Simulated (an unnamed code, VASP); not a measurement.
# Two plane-wave programs on ZrO2

```
Zr O
1.0
     5.14870    0.00000    0.00000
     0.00000    5.20230    0.00000
    -0.84776    0.00000    5.25516
Zr O
4 8
Cartesian
  0.8010 2.3979 3.7189
  3.0639 4.9931 4.1358
  3.5415 2.8325 1.5257
  1.2618 0.1976 1.0978
  -0.3930 0.8280 4.4265
  4.2303 3.4607 3.4350
  4.6424 4.3712 0.8200
  0.0332 1.7152 1.8336
  1.5215 3.9171 5.1905
  2.3917 1.2504 2.7313
  2.8093 1.3013 0.1287
  1.9192 3.9220 2.5282
```

Change from the starting cell: atoms moved at random, drawn with an rms of 0.05 Å.

Alike in both runs: task single point; functional PBE; k mesh 5 × 5 × 5; occupations fermi-dirac, width 0.05 eV; no spin polarisation.

|  | VASP | unnamed code |
| --- | --- | --- |
| version | VASP 6.6.1 | unnamed code |
| potentials or method | VASP PAW PBE potentials, release 64 (Zr_sv, O) | unnamed-code PAW |
| plane-wave cutoff (eV) | 520 | 420 |
| valence electrons in the cell | 96 | 96 |

The unnamed code gave:

- gap on the k mesh at the Fermi level (eV): 3.83
- least direct gap on the mesh (eV): 3.87
- pressure (GPa): 5.9
- traceless stress, the component that is largest in VASP (GPa): -1.38
- rms of the force components (eV/Å): 0.477

Task: Estimate VASP's values.

Result: gap on the k mesh at the Fermi level (eV): 3.83; least direct gap on the mesh (eV): 3.87; pressure (GPa): 6.3; traceless stress, the component that is largest in VASP (GPa): -1.42; rms of the force components (eV/Å): 0.485.

Atom by atom the forces differ by 0.012 eV/Å (rms over components).

Noted on the unnamed code's run: odd divisions of the mesh miss points on the zone boundary, where band edges often lie, so the gap on the mesh can be too wide.

Cost of the runs:

- unnamed code: 12 s of wall time on 4 threads of an Arm Neoverse V2, started by `dft run input.yaml --threads 4 --pin off --max-ram 11264MiB --backend cpu --events-out ev --progress --plain --runs-dir out`.

Each run was timed once on a host shared with other jobs, which can slow it. A time includes anything else that the run computed. The unnamed code was a development build.
